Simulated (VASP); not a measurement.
Input of a VASP 6.6.1 run:

File INCAR:

```
  PREC = Accurate
  ENCUT = 500
  EDIFF = 1E-6
  ISMEAR = 0
  SIGMA = 0.01
  LREAL = F
  LASPH = T
  NELM = 120
  ALGO = Normal
  ISIF = 2
  LWAVE = F
  LCHARG = F
  GGA = PE
  NBANDS = 17
  GGA_COMPAT = F
```

File KPOINTS:

```
Automatic mesh
0
Gamma
  4 4 4
```

File POSCAR:

```
TlCl
1.0
    3.8745287300      0.0000000000      0.0000000000
    0.0000000000      3.8745287300      0.0000000000
    0.0000000000      0.0000000000      3.8745287300
Tl Cl
1 1
Direct
    0.0000000000      0.0000000000      0.0000000000
    0.5000000000      0.5000000000      0.5000000000
```

Potentials or basis: VASP PAW PBE potentials, release 64 (Tl_d, Cl).

Launch:

```bash
$ cat potpaw_PBE.64/Tl_d/POTCAR potpaw_PBE.64/Cl/POTCAR > POTCAR
$ mpirun -np 1 vasp_std > vasp.out
```

(1) Predict the band gap on the k mesh.

(2) Estimate the pressure.

Results:

(1) 2.15 eV, direct.

(2) 0.5 GPa.

Caveat: spin-orbit coupling is left out, which moves the levels of the heavy elements.

The PBE single point behind this (2 atoms in its input) took 5 s on one MPI rank of Intel Xeon 6975P-C (Granite Rapids). The host was shared, so the time is rough.
